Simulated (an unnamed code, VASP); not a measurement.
# One calculation of Ge, two programs

```
Ge
1.0
     0.00000    2.82877    2.85706
     2.82877    0.00000    2.85706
     2.82877    2.82877    0.00000
Ge
2
Direct
  0.50000 0.50000 0.50000
  0.75000 0.75000 0.75000
```

Change from the starting cell: zz strain of +1 %.

Alike in both runs: task single point; functional PBEsol; k mesh 11 × 11 × 11; occupations fermi-dirac, width 0.05 eV; no spin polarisation.

```csv
,VASP,unnamed code
version,VASP 6.6.1,unnamed code
potentials or method,"VASP PAW PBE potentials, release 64 (Ge_d), cutoff 520 eV","all-electron LAPW, scalar-relativistic"
```

VASP gave:

| Quantity | Value |
| --- | --- |
| pressure (GPa) | -0.4 |
| traceless stress, the component that is largest in VASP (GPa) | -0.47 |

Problem. What did the unnamed code give for the same quantities?

Solution. Pressure (GPa): 0.0; traceless stress, the component that is largest in VASP (GPa): -0.47.

VASP's potentials were made for PBE, not for PBEsol. The unnamed code ran all-electron here, and VASP with PAW potentials.

Run times:

|  | VASP | unnamed code |
| --- | --- | --- |
| wall time | not given | 28 s |
| run on | 1 core | 1 thread |
| processor | Intel Xeon Platinum 8488C (Sapphire Rapids) | Intel Xeon Platinum 8488C (Sapphire Rapids) |
| launch command | `mpirun -np 1 vasp_std > vasp.out` | `dft run input.yaml --threads 1 --pin off --max-ram 3072MiB --backend cpu --events-out ev --progress --plain --runs-dir out` |

Each run was timed once on a shared host, so it is rough. A run may also have computed things that aren't shown. The unnamed code was a development build. These times show the scale of the cost.
